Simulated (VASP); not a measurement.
# Mg (Fm-3m) in VASP: further runs, part 2 of 2

VASP 6.6.1.

### 4 Single point, PBEsol

This run uses another cell than the first one, of 14.42 Å³/atom.

File INCAR:

```
SYSTEM = Mg
PREC = Accurate ; ENCUT = 600
EDIFF = 1E-6 ; ISMEAR = 1
SIGMA = 0.1 ; LREAL = .False.
LASPH = .True. ; NELM = 120
ALGO = Normal ; ISIF = 2
LWAVE = .False. ; LCHARG = .True.
GGA = PS ; LELF = .True.
LVHAR = .True. ; NBANDS = 7
GGA_COMPAT = .False.
```

File KPOINTS:

```
regular mesh
0
Gamma
  7 7 7
  0 0 0
```

File POSCAR:

```
Mg
1.0
    0.0000000000      1.9320912441      1.9320912441
    1.9320912441      0.0000000000      1.9320912441
    1.9320912441      1.9320912441      0.0000000000
Mg
1
Direct
    0.0000000000      0.0000000000      0.0000000000
```

Potentials or basis: VASP PAW PBE potentials, release 64 (Mg).

The run is started by

```console
$ cat potpaw_PBE.64/Mg/POTCAR > POTCAR
$ mpirun -np 1 vasp_std > vasp.out
```

OUTCAR:

```text
SYSTEM = Mg
   PREC = Accurate
   ENCUT = 600
   EDIFF = 1E-6
   ISMEAR = 1
   LREAL = .False.
   LASPH = .True.
   NELM = 120
   ISIF = 2
   GGA = PS

 ion  position               nearest neighbor table
   1  0.000  0.000  0.000-

  LATTYP: Found a face centered cubic cell.
 ALAT       =     3.8641824882

  Lattice vectors:

 A1 = (   0.0000000000,   1.9320912441,   1.9320912441)
 A2 = (   1.9320912441,   0.0000000000,   1.9320912441)
 A3 = (   1.9320912441,   1.9320912441,   0.0000000000)

Analysis of symmetry for initial positions (statically):
=====================================================================
 Subroutine PRICEL returns:
 Original cell was already a primitive cell.

 Routine SETGRP: Setting up the symmetry group for a
 face centered cubic supercell.

 Subroutine GETGRP returns: Found 48 space group operations
 (whereof 48 operations were pure point group operations)
 out of a pool of 48 trial point group operations.

The static configuration has the point symmetry O_h .

Analysis of symmetry for dynamics (positions and initial velocities):
=====================================================================
 Subroutine PRICEL returns:
 Original cell was already a primitive cell.

 Routine SETGRP: Setting up the symmetry group for a
 face centered cubic supercell.

 Subroutine GETGRP returns: Found 48 space group operations
 (whereof 48 operations were pure point group operations)
 out of a pool of 48 trial point group operations.

The dynamic configuration has the point symmetry O_h .

 Subroutine INISYM returns: Found 48 space group operations
 (whereof 48 operations are pure point group operations),
 and found     1 'primitive' translations

----------------------------------------------------------------------------------------

                                     Primitive cell

  volume of cell :      14.4249

  direct lattice vectors                    reciprocal lattice vectors
     0.000000000  1.932091244  1.932091244    -0.258786950  0.258786950  0.258786950
     1.932091244  0.000000000  1.932091244     0.258786950 -0.258786950  0.258786950
     1.932091244  1.932091244  0.000000000     0.258786950  0.258786950 -0.258786950

  length of vectors
     2.732389641  2.732389641  2.732389641     0.448232146  0.448232146  0.448232146

  position of ions in fractional coordinates (direct lattice)
     0.000000000  0.000000000  0.000000000

  ion indices of the primitive-cell ions
   primitive index   ion index
                 1           1

----------------------------------------------------------------------------------------

 KPOINTS: regular mesh

Automatic generation of k-mesh.
 Grid dimensions read from file:
 generate k-points for:    7    7    7

 Generating k-lattice:

  Cartesian coordinates                     Fractional coordinates (reciprocal lattice)
    -0.036969564  0.036969564  0.036969564     0.142857143  0.000000000  0.000000000
     0.036969564 -0.036969564  0.036969564     0.000000000  0.142857143  0.000000000
     0.036969564  0.036969564 -0.036969564     0.000000000  0.000000000  0.142857143

  Length of vectors
     0.064033164  0.064033164  0.064033164

  Shift w.r.t. Gamma in fractional coordinates (k-lattice)
     0.000000000  0.000000000  0.000000000

 Subroutine IBZKPT returns following result:
 ===========================================

 Found     20 irreducible k-points:

 Following reciprocal coordinates:
            Coordinates               Weight
  0.000000  0.000000  0.000000      1.000000
  0.142857  0.000000  0.000000      8.000000
  0.285714  0.000000  0.000000      8.000000
  0.428571  0.000000  0.000000      8.000000
  0.142857  0.142857  0.000000      6.000000
  0.285714  0.142857  0.000000     24.000000
[... 12 lines left out ...]
 -0.428571  0.428571  0.142857     24.000000
 -0.285714  0.428571  0.142857     24.000000
   k-points           NKPTS =     20   k-points in BZ     NKDIM =     20   number of bands    NBANDS=      7
   number of dos      NEDOS =    301   number of ions     NIONS =      1
   total plane-waves  NPLWV =  13824
   dimension x,y,z NGX =    24 NGY =   24 NGZ =   24
   dimension x,y,z NGXF=    48 NGYF=   48 NGZF=   48
   ions per type =               1
   NGX,Y,Z   is equivalent  to a cutoff of  14.60, 14.60, 14.60 a.u.
   NGXF,Y,Z  is equivalent  to a cutoff of  29.20, 29.20, 29.20 a.u.
 SYSTEM =  Mg
   PREC   = accura    normal or accurate (medium, high low for compatibility)
   ISTART =      0    job   : 0-new  1-cont  2-samecut
   ICHARG =      2    charge: 1-file 2-atom 10-const
   ISPIN  =      1    spin polarized calculation?
   LNONCOLLINEAR =      F non collinear calculations
   LSORBIT =      F    spin-orbit coupling
   LASPH  =      T    aspherical Exc in radial PAW
   ENCUT  =  600.0 eV  44.10 Ry    6.64 a.u.   5.46  5.46  5.46*2*pi/ulx,y,z
   NELM   =    120;   NELMIN=  2; NELMDL= -5     # of ELM steps
   EDIFF  = 0.1E-05   stopping-criterion for ELM
   LREAL  =      F    real-space projection
   EDIFFG = 0.1E-04   stopping-criterion for IOM
   NSW    =      0    number of steps for IOM
   IBRION =     -1    ionic relax: 0-MD 1-quasi-New 2-CG
   NFREE  =      0    steps in history (QN), initial steepest desc. (CG)
   ISIF   =      2    stress and relaxation
   ISYM   =      2    0-nonsym 1-usesym 2-fastsym
   POTIM  = 0.5000    time-step for ionic-motion
   TEBEG  =    0.0;   TEEND  =   0.0 temperature during run
   PSTRESS=    0.0 pullay stress
   NELECT =       2.0000    total number of electrons
   NUPDOWN=      -1.0000    fix difference up-down
   EMIN   =  10.00;   EMAX   =-10.00  energy-range for DOS
   EFERMI =   0.00;   METHOD = LEGACY
   ISMEAR =     1;   SIGMA  =   0.10  broadening in eV -4-tet -1-fermi 0-gaus
   EFERMI_NEDOS =   21; number of points for ismear=-14 and -15
   IALGO  =     38    algorithm
   IMIX   =      4    mixing-type and parameters
     AMIX     =   0.40;   BMIX     =  1.00
     AMIX_MAG =   1.60;   BMIX_MAG =  1.00
  volume/ion in A,a.u.               =      14.42        97.34
  Fermi-wavevector in a.u.,A,eV,Ry     =   0.847319  1.601202  9.768307  0.717950
  Thomas-Fermi vector in A             =   1.962807
   LORBIT       =      0    0 simple, 1 ext, 2 COOP (PROOUT), +10 PAW based schemes
   GGA     = PS    functional components
   LHFCALC =     F    Hartree Fock is set to
   AEXX    =    0.0000 exact exchange contribution
   IVDW    =     0    specifies the selected vdW correction
   LEPSILON=     F    determine dielectric tensor
   LRPA    =     F    only Hartree local field effects (RPA)
 non-spin polarized calculation
 Methfessel and Paxton  Order N= 1 SIGMA  =   0.10
  energy-cutoff  :      600.00
  volume of cell :       14.42
 maximum number of plane-waves:       531
 NGX is ok and might be reduce to    24

 number of electron       2.0000000 magnetization

 Free energy of the ion-electron system (eV)
  ---------------------------------------------------
  ext. energy  EPLUGINS =         0.00000000
  ---------------------------------------------------
  free energy    TOTEN  =        -1.01267997 eV

  energy without entropy =       -1.01333853  energy(sigma->0) =       -1.01289949

 E-fermi :   5.6972     XC(G=0): -10.1353

 val. band max:        5.5981837696   @ k =  -0.4286   0.4286   0.0000
 cond. band min:       5.8185751252   @ k =   0.4286   0.0000   0.0000
 fundamental gap:      0.2203913556
 Fermi energy:         5.6971934605

 k-point     1 :       0.0000    0.0000    0.0000
  band No.  band energies     occupation
      1      -3.6397      2.00000
      2      21.0515      0.00000
      3      21.0515      0.00000
      4      21.0515      0.00000
      5      24.1033      0.00000
      6      25.9365      0.00000
      7      25.9365      0.00000
[... 181 lines left out ...]
 k-point    20 :      -0.2857    0.4286    0.1429
  band No.  band energies     occupation
      1       5.9813     -0.00044
      2       6.9362     -0.00000
      3       8.6760      0.00000
      4      13.3352      0.00000
      5      22.4030      0.00000
      6      27.3224      0.00000
      7      28.3886      0.00000

------------------------ aborting loop because EDIFF is reached ----------------------------------------

  FORCE on cell =-STRESS in cart. coord.  units (eV):
  Direction    XX          YY          ZZ          XY          YZ          ZX
  --------------------------------------------------------------------------------------
  -------------------------------------------------------------------------------------
  Total        3.6707384      3.6707384      3.6707384     -0.0000000      0.0000000      0.0000000
  in kB      407.7097719    407.7097719    407.7097719     -0.0000000      0.0000000      0.0000000
  external PRESSURE =     407.7097719 kB  Pullay stress =       0.0000000 kB

 VOLUME and BASIS-vectors are now :
 -----------------------------------------------------------------------------
  energy-cutoff  :      600.00
  volume of cell :       14.42
      direct lattice vectors                 reciprocal lattice vectors
     0.000000000  1.932091244  1.932091244    -0.258786950  0.258786950  0.258786950
     1.932091244  0.000000000  1.932091244     0.258786950 -0.258786950  0.258786950
     1.932091244  1.932091244  0.000000000     0.258786950  0.258786950 -0.258786950

 POSITION                                       TOTAL-FORCE (eV/Angst)
 -----------------------------------------------------------------------------------
      0.00000      0.00000      0.00000         0.000000      0.000000      0.000000
 -----------------------------------------------------------------------------------
    total drift:                               -0.000000      0.000000     -0.000000

  FREE ENERGIE OF THE ION-ELECTRON SYSTEM (eV)
  ---------------------------------------------------
  free  energy   TOTEN  =        -1.0126799737 eV

  energy  without entropy=       -1.0133385322  energy(sigma->0) =       -1.01289949
```

stdout:

```text
POSCAR found type information on POSCAR Mg
 POSCAR found :  1 types and       1 ions
 scaLAPACK will be used
 -----------------------------------------------------------------------------
|                                                                             |
|                                                                             |
|     You enforced a specific xc type in the INCAR file but a different       |
|     I HOPE YOU KNOW WHAT YOU ARE DOING!                                     |
|                                                                             |
 -----------------------------------------------------------------------------

 LDA part: xc-table for (Slater+PW92), standard interpolation
 POSCAR, INCAR and KPOINTS ok, starting setup
 FFT: planning ... GRIDC
 FFT: planning ... GRID_SOFT
 FFT: planning ... GRID
 WAVECAR not read
 entering main loop
```

It took 2.7 s on 1 thread of Intel Xeon Platinum 8375C at 2.90GHz (Ice Lake), shared host; peak memory 0.13 GiB.

Results:

| Quantity | Value |
| --- | --- |
| Free energy | -1.0127 eV |
| Pressure | 40.8 GPa |
| Band gap on the k mesh | zero (bands 1 and 2 overlap by 0.94 eV) |

Caveat: the k points lie up to 0.40 Å⁻¹ apart, too coarse for converged energies and pressures of a metal; the PAW data sets were made with another functional, which shifts forces and pressure a little.

### 5 Overview

| cell | gap on the mesh (eV) | pressure (GPa) |
| --- | --- | --- |
| a = 2.639 Å, angles 60.0°, 1 atom | none | 61.4 |
| a = 2.873 Å, angles 60.0°, 1 atom | none | 20.3 |
| a = 2.732 Å, angles 60.0°, 1 atom | none | 40.8 |

Alike in all rows: task single point; level PBEsol; potentials or basis VASP PAW PBE potentials, release 64 (Mg); no spin polarisation; k mesh 7 × 7 × 7; cutoff (eV) 600; smearing methfessel-paxton 0.1 eV.

Caveats: all runs use coarse meshes; the PAW data sets were made with another functional, which shifts forces and pressure a little.

Total energies depend on the potentials used, so only differences within one code and one set of settings carry meaning.

The gap in the log of VASP goes by the Fermi energy; the results here count the filled bands.